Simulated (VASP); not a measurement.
# AlO2 (Cmcm) in VASP: a series of runs

The runs below take AlO2 through single point, relaxation of cell and atoms, with PBEsol.

Everything below comes from runs of VASP 6.6.1. Logs are shortened: lines on timing, memory, paths and dates and some standing lists are left out, and cuts for length are marked.

## (1) The cell of the first run

It takes space group Cmcm (No. 63, orthorhombic). Conventional cell: a = 2.913 Å, b = 9.850 Å, c = 3.592 Å, α = 90.00°, β = 90.00°, γ = 90.00°. Al (site symmetry m2m) has 6 O at 1.85 to 1.96 Å within 2.4 Å. Within 2.5 Å of O (site symmetry m2m) lie 2 O at 1.88 Å and 2 Al at 1.96 Å. Within 2.5 Å of O (site symmetry m2m) lie 4 Al at 1.85 to 1.96 Å and 4 O at 2.48 Å.

## (2) Single point, PBEsol

Input file INCAR:

```
SYSTEM = AlO2
  PREC = Accurate
  ENCUT = 520
  EDIFF = 1E-6
  ISMEAR = -1
  SIGMA = 0.05
  LREAL = .FALSE.
  LASPH = .TRUE.
  NELM = 100
  ALGO = Normal
  ISIF = 2
  LWAVE = .FALSE.
  LCHARG = .TRUE.
  GGA = PS
  LELF = .TRUE.
  LVHAR = .TRUE.
  NBANDS = 24
```

Input file KPOINTS:

```
Automatic mesh
0
G
  9 9 7
  0 0 0
```

Input file POSCAR:

```
AlO2
1.0
    1.4565691388     -4.9247556106      0.0000000000
    1.4565691388      4.9247556106      0.0000000000
    0.0000000000      0.0000000000      3.5918759945
Al O
2 4
Direct
    0.6617127840      0.3382872160      0.7500000000
    0.3382872160      0.6617127840      0.2500000000
    0.0283275022      0.9716724978      0.7500000000
    0.9716724978      0.0283275022      0.2500000000
    0.2950892404      0.7049107596      0.7500000000
    0.7049107596      0.2950892404      0.2500000000
```

Potentials or basis: VASP PAW PBE potentials, release 64 (Al, O).

On the command line:

```console
$ cat potpaw_PBE.64/Al/POTCAR potpaw_PBE.64/O/POTCAR > POTCAR
$ mpirun -np 1 vasp_std > vasp.out
```

OUTCAR:

```text
SYSTEM = AlO2
   PREC = Accurate
   ENCUT = 520
   EDIFF = 1E-6
   ISMEAR = -1
   LREAL = .FALSE.
   LASPH = .TRUE.
   NELM = 100
   ISIF = 2
   GGA = PS

 ion  position               nearest neighbor table
   1  0.662  0.338  0.750-   6 1.85   6 1.85   5 1.96   5 1.96   3 1.96   3 1.96   2 2.89   2 2.89
                             2 2.89   2 2.89
   2  0.338  0.662  0.250-   5 1.85   5 1.85   6 1.96   6 1.96   4 1.96   4 1.96   1 2.89   1 2.89
                             1 2.89   1 2.89
   3  0.028  0.972  0.750-   4 1.88   4 1.88   1 1.96   1 1.96
   4  0.972  0.028  0.250-   3 1.88   3 1.88   2 1.96   2 1.96
   5  0.295  0.705  0.750-   2 1.85   2 1.85   1 1.96   1 1.96
   6  0.705  0.295  0.250-   1 1.85   1 1.85   2 1.96   2 1.96

  LATTYP: Found a base centered orthorhombic cell.
 ALAT       =     2.9131382776
 B/A-ratio  =     3.3810654636
 C/A-ratio  =     1.2329919325

  Lattice vectors:

 A1 = (   1.4565691388,  -4.9247556106,   0.0000000000)
 A2 = (   1.4565691388,   4.9247556106,   0.0000000000)
 A3 = (   0.0000000000,   0.0000000000,   3.5918759945)

Analysis of symmetry for initial positions (statically):
=====================================================================
 Subroutine PRICEL returns:
 Original cell was already a primitive cell.

 Routine SETGRP: Setting up the symmetry group for a
 base centered orthorhombic supercell.

 Subroutine GETGRP returns: Found  8 space group operations
 (whereof  4 operations were pure point group operations)
 out of a pool of  8 trial point group operations.

The static configuration has the point symmetry C_2h.
 The point group associated with its full space group is D_2h.

Analysis of symmetry for dynamics (positions and initial velocities):
=====================================================================
 Subroutine PRICEL returns:
 Original cell was already a primitive cell.

 Routine SETGRP: Setting up the symmetry group for a
 base centered orthorhombic supercell.

 Subroutine GETGRP returns: Found  8 space group operations
 (whereof  4 operations were pure point group operations)
 out of a pool of  8 trial point group operations.

The dynamic configuration has the point symmetry C_2h.
 The point group associated with its full space group is D_2h.

 Subroutine INISYM returns: Found  8 space group operations
[... 99 lines left out ...]
   ISPIN  =      1    spin polarized calculation?
   LNONCOLLINEAR =      F non collinear calculations
   LSORBIT =      F    spin-orbit coupling
   LASPH  =      T    aspherical Exc in radial PAW
   ENCUT  =  520.0 eV  38.22 Ry    6.18 a.u.   9.55  9.55  6.68*2*pi/ulx,y,z
   NELM   =    100;   NELMIN=  2; NELMDL= -5     # of ELM steps
   EDIFF  = 0.1E-05   stopping-criterion for ELM
   LREAL  =      F    real-space projection
   EDIFFG = 0.1E-04   stopping-criterion for IOM
   NSW    =      0    number of steps for IOM
   IBRION =     -1    ionic relax: 0-MD 1-quasi-New 2-CG
   NFREE  =      0    steps in history (QN), initial steepest desc. (CG)
   ISIF   =      2    stress and relaxation
   ISYM   =      2    0-nonsym 1-usesym 2-fastsym
   POTIM  = 0.5000    time-step for ionic-motion
   TEBEG  =    0.0;   TEEND  =   0.0 temperature during run
   PSTRESS=    0.0 pullay stress
   NELECT =      30.0000    total number of electrons
   NUPDOWN=      -1.0000    fix difference up-down
   EMIN   =  10.00;   EMAX   =-10.00  energy-range for DOS
   EFERMI =   0.00;   METHOD = LEGACY
   ISMEAR =    -1;   SIGMA  =   0.05  broadening in eV -4-tet -1-fermi 0-gaus
   EFERMI_NEDOS =   21; number of points for ismear=-14 and -15
   IALGO  =     38    algorithm
   IMIX   =      4    mixing-type and parameters
     AMIX     =   0.40;   BMIX     =  1.00
     AMIX_MAG =   1.60;   BMIX_MAG =  1.00
  volume/ion in A,a.u.               =       8.59        57.96
  Fermi-wavevector in a.u.,A,eV,Ry     =   1.366972  2.583202 25.424007  1.868612
  Thomas-Fermi vector in A             =   2.493065
   LORBIT       =      0    0 simple, 1 ext, 2 COOP (PROOUT), +10 PAW based schemes
   GGA     = PS    functional components
   LHFCALC =     F    Hartree Fock is set to
   AEXX    =    0.0000 exact exchange contribution
   IVDW    =     0    specifies the selected vdW correction
   LEPSILON=     F    determine dielectric tensor
   LRPA    =     F    only Hartree local field effects (RPA)
 non-spin polarized calculation
  energy-cutoff  :      520.00
  volume of cell :       51.53
 maximum number of plane-waves:      1415
 NGX is ok and might be reduce to    40

 number of electron      30.0000011 magnetization

 Free energy of the ion-electron system (eV)
  ---------------------------------------------------
  ext. energy  EPLUGINS =         0.00000000
  ---------------------------------------------------
  free energy    TOTEN  =       -42.54408630 eV

  energy without entropy =      -42.54407917  energy(sigma->0) =      -42.54408274

 E-fermi :   6.2076     XC(G=0): -11.8531

 val. band max:        5.7032825547   @ k =   0.2222   0.1111   0.4286
 cond. band min:       6.6804390251   @ k =   0.0000   0.0000   0.4286
 fundamental gap:      0.9771564704
 Fermi energy:         6.2076312546

 k-point     1 :       0.0000    0.0000    0.0000
  band No.  band energies     occupation
      1     -14.4925      2.00000
      2     -12.7222      2.00000
      3     -10.5734      2.00000
      4      -9.8579      2.00000
      5      -1.1389      2.00000
      6      -0.1275      2.00000
[... 637 lines left out ...]
     23      20.0255      0.00000
     24      20.1124      0.00000

 [... further k-points ...]
[... 5 lines left out ...]
  --------------------------------------------------------------------------------------
  -------------------------------------------------------------------------------------
  Total        0.0411144     -0.0276029      0.0410455      0.0000000     -0.0000000      0.0000000
  in kB        1.2783122     -0.8582186      1.2761722      0.0000000     -0.0000000      0.0000000
  external PRESSURE =       0.5654219 kB  Pullay stress =       0.0000000 kB

 VOLUME and BASIS-vectors are now :
 -----------------------------------------------------------------------------
  energy-cutoff  :      520.00
  volume of cell :       51.53
      direct lattice vectors                 reciprocal lattice vectors
     1.456569139 -4.924755611  0.000000000     0.343272411 -0.101527881  0.000000000
     1.456569139  4.924755611  0.000000000     0.343272411  0.101527881  0.000000000
     0.000000000  0.000000000  3.591875995     0.000000000  0.000000000  0.278406048

 POSITION                                       TOTAL-FORCE (eV/Angst)
 -----------------------------------------------------------------------------------
      1.45657     -1.59279      2.69391         0.000000      0.018381     -0.000000
      1.45657      1.59279      0.89797         0.000000     -0.018381      0.000000
      1.45657      4.64574      2.69391         0.000000      0.005985     -0.000000
      1.45657     -4.64574      0.89797         0.000000     -0.005985     -0.000000
      1.45657      2.01827      2.69391         0.000000     -0.003271      0.000000
      1.45657     -2.01827      0.89797         0.000000      0.003271      0.000000
 -----------------------------------------------------------------------------------
    total drift:                                0.000000      0.000000      0.000000

  FREE ENERGIE OF THE ION-ELECTRON SYSTEM (eV)
  ---------------------------------------------------
  free  energy   TOTEN  =       -42.5440862996 eV

  energy  without entropy=      -42.5440791746  energy(sigma->0) =      -42.54408274
```

OSZICAR:

```text
N       E                     dE             d eps       ncg     rms          rms(c)
DAV:   1     0.116607212328E+03    0.11661E+03   -0.16106E+04  4800   0.119E+03
DAV:   2    -0.394768678766E+02   -0.15608E+03   -0.14972E+03  6336   0.256E+02
DAV:   3    -0.459658262493E+02   -0.64890E+01   -0.64616E+01  6216   0.510E+01
DAV:   4    -0.460085280088E+02   -0.42702E-01   -0.42698E-01  5280   0.481E+00
DAV:   5    -0.460089878206E+02   -0.45981E-03   -0.45981E-03  6088   0.490E-01    0.118E+01
DAV:   6    -0.426460742408E+02    0.33629E+01   -0.82510E+00  5784   0.226E+01    0.475E+00
DAV:   7    -0.425866520432E+02    0.59422E-01   -0.71384E-01  5920   0.543E+00    0.258E+00
DAV:   8    -0.425482126715E+02    0.38439E-01   -0.10861E-01  5792   0.257E+00    0.571E-01
DAV:   9    -0.425435436906E+02    0.46690E-02   -0.19643E-02  6312   0.157E+00    0.240E-01
DAV:  10    -0.425441539982E+02   -0.61031E-03   -0.45835E-03  5152   0.460E-01    0.176E-01
DAV:  11    -0.425440709893E+02    0.83009E-04   -0.80148E-04  5984   0.262E-01    0.445E-02
DAV:  12    -0.425440852745E+02   -0.14285E-04   -0.84198E-05  5728   0.778E-02    0.951E-03
DAV:  13    -0.425440865910E+02   -0.13165E-05   -0.75813E-06  5624   0.202E-02    0.538E-03
DAV:  14    -0.425440862996E+02    0.29139E-06   -0.88183E-07  3024   0.698E-03
   1 F= -.42544086E+02 E0= -.42544083E+02  d E =-.712503E-05
```

stdout:

```text
POSCAR found type information on POSCAR AlO
 POSCAR found :  2 types and       6 ions
 scaLAPACK will be used
 -----------------------------------------------------------------------------
|                                                                             |
|                                                                             |
|     You enforced a specific xc type in the INCAR file but a different       |
|     I HOPE YOU KNOW WHAT YOU ARE DOING!                                     |
|                                                                             |
 -----------------------------------------------------------------------------

 LDA part: xc-table for (Slater+PW92), standard interpolation
 POSCAR, INCAR and KPOINTS ok, starting setup
 FFT: planning ... GRIDC
 FFT: planning ... GRID_SOFT
 FFT: planning ... GRID
 WAVECAR not read
 entering main loop
```

Wall time 64 s (1 thread of Intel Xeon 6975P-C (Granite Rapids), shared host); peak memory 0.25 GiB.

What came out:

| Property | Result |
| --- | --- |
| Free energy | -42.5441 eV |
| Pressure | 0.1 GPa |
| Largest force | 0.018 eV/Å |
| Band gap on the k mesh | 0.98 eV (least direct gap 1.05 eV) |

Forces on the atoms (eV/Å):
```
Al   0.000  0.018  0.000
Al   0.000 -0.018  0.000
O    0.000  0.006  0.000
O    0.000 -0.006  0.000
O    0.000 -0.003  0.000
O    0.000  0.003  0.000
```

Levels at points of the mesh, in eV from the valence-band top:
```tsv
k point	band 12	band 13	band 14	band 15	band 16	band 17	band 18	band 19
(0.00, 0.00, 0.00)	-1.29	-0.69	-0.66	-0.23	2.56	5.63	8.87	9.72
```

Caveat: the PAW data sets were made with another functional, which shifts forces and pressure a little.

## (3) Relaxation of cell and atoms, PBEsol, target pressure 2 GPa, at which the enthalpy is minimised

This run uses another cell than the first one, of 9.77 Å³/atom.

Input file INCAR:

```
SYSTEM = AlO2
PREC = Accurate ; ENCUT = 600
EDIFF = 1E-7 ; ISMEAR = -1
SIGMA = 0.05 ; LREAL = .False.
LASPH = .True. ; NELM = 80
ALGO = Normal ; ISIF = 3
LWAVE = .False. ; LCHARG = .False.
GGA = PS ; IBRION = 2
NSW = 60 ; EDIFFG = -0.01
PSTRESS = 20.0
```

Input file KPOINTS:

```
regular mesh
0
Gamma
  9 9 7
  0 0 0
```

Input file POSCAR:

```
AlO2
1.0
    1.4881620000     -5.4028330000      0.0000000000
    1.4881620000      5.4028330000      0.0000000000
    0.0000000000      0.0000000000      3.6466120000
Al O
2 4
Direct
    0.6681330000      0.3318670000      0.7500000000
    0.3318670000      0.6681330000      0.2500000000
    0.0610720000      0.9389280000      0.7500000000
    0.9389280000      0.0610720000      0.2500000000
    0.2941840000      0.7058160000      0.7500000000
    0.7058160000      0.2941840000      0.2500000000
```

Potentials or basis: VASP PAW PBE potentials, release 64 (Al, O).

On the command line:

```console
$ cat potpaw_PBE.64/Al/POTCAR potpaw_PBE.64/O/POTCAR > POTCAR
$ mpirun -np 1 vasp_std > vasp.out
```

OUTCAR:

```text
SYSTEM = AlO2
   PREC = Accurate
   ENCUT = 600
   EDIFF = 1E-7
   ISMEAR = -1
   LREAL = .False.
   LASPH = .True.
   NELM = 80
   ISIF = 3
   GGA = PS
   IBRION = 2
   NSW = 60
   EDIFFG = -0.01
   PSTRESS = 20.0

 ion  position               nearest neighbor table
   1  0.668  0.332  0.750-   6 1.87   6 1.87   3 1.88   3 1.88   5 2.02   5 2.02   2 2.94   2 2.94
                             2 2.94   2 2.94
   2  0.332  0.668  0.250-   5 1.87   5 1.87   4 1.88   4 1.88   6 2.02   6 2.02   1 2.94   1 2.94
                             1 2.94   1 2.94
   3  0.061  0.939  0.750-   1 1.88   1 1.88
   4  0.939  0.061  0.250-   2 1.88   2 1.88
   5  0.294  0.706  0.750-   2 1.87   2 1.87   1 2.02   1 2.02
   6  0.706  0.294  0.250-   1 1.87   1 1.87   2 2.02   2 2.02

  LATTYP: Found a base centered orthorhombic cell.
 ALAT       =     2.9763240000
 B/A-ratio  =     3.6305408954
 C/A-ratio  =     1.2252066643

  Lattice vectors:

 A1 = (   1.4881620000,  -5.4028330000,   0.0000000000)
 A2 = (   1.4881620000,   5.4028330000,   0.0000000000)
 A3 = (   0.0000000000,   0.0000000000,   3.6466120000)

Analysis of symmetry for initial positions (statically):
=====================================================================
 Subroutine PRICEL returns:
[... 190 lines left out ...]
  Total       -2.3428723     -2.5473669     -1.8584257      0.0000000      0.0000000      0.0000000
  in kB      -64.0129584    -69.6002473    -50.7767002      0.0000000      0.0000000      0.0000000
  external PRESSURE =     -81.4633020 kB  Pullay stress =      20.0000000 kB
[... 109 lines left out ...]
  energy  without entropy=      -41.6823166118  energy(sigma->0) =      -41.69968270

  enthalpy is  TOTEN    =       -41.0352652113 eV   P V=        0.6817835802

[... ionic steps 4 to 16 ...]

--------------------------------------- Ionic step       17  -------------------------------------------

 number of electron      30.0000003 magnetization

------------------------ aborting loop because EDIFF is reached ----------------------------------------
[... 79 lines left out ...]
--------------------------------------- Ionic step       19  -------------------------------------------

 number of electron      30.0000003 magnetization

 Free energy of the ion-electron system (eV)
  ---------------------------------------------------
  ext. energy  EPLUGINS =         0.00000000
  ---------------------------------------------------
  free energy    TOTEN  =       -42.57447339 eV

  energy without entropy =      -42.57446772  energy(sigma->0) =      -42.57447056

 E-fermi :   6.3375     XC(G=0): -11.9149

 val. band max:        5.8224472960   @ k =   0.2222   0.1111   0.4286
 cond. band min:       6.8256408132   @ k =   0.0000   0.0000   0.4286
 fundamental gap:      1.0031935172
 Fermi energy:         6.3375023352

 k-point     1 :       0.0000    0.0000    0.0000
  band No.  band energies     occupation
      1     -14.4544      2.00000
      2     -12.6318      2.00000
      3     -10.4555      2.00000
      4      -9.7384      2.00000
      5      -1.0946      2.00000
      6      -0.0550      2.00000
[... 505 lines left out ...]
      6      -0.1661      2.00000
[... 11 lines left out ...]
     18      14.3234      0.00000
     19      15.8696      0.00000

 [... further k-points ...]
[... 5 lines left out ...]
  --------------------------------------------------------------------------------------
  -------------------------------------------------------------------------------------
  Total        0.6055157      0.6314159      0.6303719      0.0000000     -0.0000000      0.0000000
  in kB       19.0473020     19.8620279     19.8291880      0.0000000     -0.0000000      0.0000000
  external PRESSURE =      -0.4204940 kB  Pullay stress =      20.0000000 kB
[... 25 lines left out ...]
  energy  without entropy=      -42.5744677238  energy(sigma->0) =      -42.57447056

  enthalpy is  TOTEN    =       -41.9386713549 eV   P V=        0.6358020353

 reached required accuracy - stopping structural energy minimisation
```

OSZICAR:

```text
N       E                     dE             d eps       ncg     rms          rms(c)
DAV:   1     0.165893254394E+03    0.16589E+03   -0.17781E+04  3800   0.167E+03
DAV:   2    -0.360723998374E+02   -0.20197E+03   -0.19854E+03  5386   0.315E+02
DAV:   3    -0.445967768045E+02   -0.85244E+01   -0.84647E+01  4385   0.714E+01
[... 198 lines left out ...]
DAV:   1    -0.425744450105E+02   -0.16276E-03   -0.21526E-02  3800   0.121E+00    0.337E-02
DAV:   2    -0.425744753238E+02   -0.30313E-04   -0.39367E-04  5044   0.151E-01    0.139E-02
DAV:   3    -0.425744736954E+02    0.16284E-05   -0.44116E-06  4316   0.183E-02    0.653E-03
DAV:   4    -0.425744734267E+02    0.26868E-06   -0.84699E-07  4539   0.879E-03    0.223E-03
DAV:   5    -0.425744733901E+02    0.36550E-07   -0.86403E-08  2509   0.311E-03
  19 F= -.41938671E+02 E0= -.41938669E+02  d E =-.693811E-04
```

It took 16 min on 1 thread of Intel Xeon 6975P-C (Granite Rapids), shared host; peak memory 0.34 GiB.

Results:

- Free energy: -42.5745 eV
- Relaxed volume: 8.49 Å³/atom
- Relaxed cell: a = 5.108 Å, b = 5.108 Å, c = 3.583 Å, α = 90.00°, β = 90.00°, γ = 146.99°
- Space group after relaxing (to 0.1 Å): Cmcm (No. 63)
- Energy change on relaxing (the run minimises the enthalpy): -156.2 meV/atom
- Ionic steps: 19
- Pressure after relaxing: 2.0 GPa
- Largest force after relaxing: 0.007 eV/Å
- Band gap on the k mesh: 1.00 eV (least direct gap 1.07 eV)

Forces on the atoms (eV/Å):
```
Al   0.000  0.001  0.000
Al   0.000 -0.001  0.000
O    0.000  0.007  0.000
O    0.000 -0.007  0.000
O    0.000 -0.004  0.000
O    0.000  0.004  0.000
```

Stress tensor (GPa, compression positive):
```
1.90 0.00 0.00
0.00 1.99 0.00
0.00 0.00 1.98
```

The path:
```csv
step,energy change (eV),largest force (eV/Å),pressure (GPa),volume (Å³)
1,0.0000,0.6503,-6.15,58.64
2,-0.0787,1.4337,6.19,54.52
3,-0.0801,1.4140,5.85,54.62
4,-0.2076,1.7467,7.01,53.53
5,-0.6582,1.6881,11.36,50.33
6,0.3711,3.8105,34.87,44.26
7,-0.7004,1.3942,15.06,49.13
8,-0.6914,0.5535,19.54,47.51
9,-0.7234,0.8071,17.34,48.24
10,-0.8426,0.4398,9.02,49.07
11,-0.8436,0.4627,8.51,49.12
12,-0.8915,0.3533,5.80,49.77
13,-0.9269,0.2283,1.80,50.84
14,-0.9263,0.2148,1.97,50.79
15,-0.9338,0.1390,1.90,50.89
16,-0.9368,0.0936,1.85,50.98
17,-0.9372,0.0549,1.92,50.96
18,-0.9373,0.0390,2.05,50.92
19,-0.9375,0.0073,1.96,50.93
```

Final structure:
```
CELL_PARAMETERS angstrom
1.45137 -4.89780 0.00000
1.45137 4.89780 0.00000
0.00000 0.00000 3.58257
ATOMIC_POSITIONS crystal
Al 0.66147 0.33853 0.75000
Al 0.33853 0.66147 0.25000
O 0.02793 0.97207 0.75000
O 0.97207 0.02793 0.25000
O 0.29544 0.70456 0.75000
O 0.70456 0.29544 0.25000
```

Levels at points of the mesh, in eV from the valence-band top:
```tsv
k point	band 12	band 13	band 14	band 15	band 16	band 17	band 18	band 19
(0.00, 0.00, 0.00)	-1.26	-0.69	-0.64	-0.20	2.63	5.74	8.98	9.80
```

Caveat: the cell is relaxed towards a set pressure, so the run minimises the enthalpy, not the energy; the PAW data sets were made with another functional, which shifts forces and pressure a little.
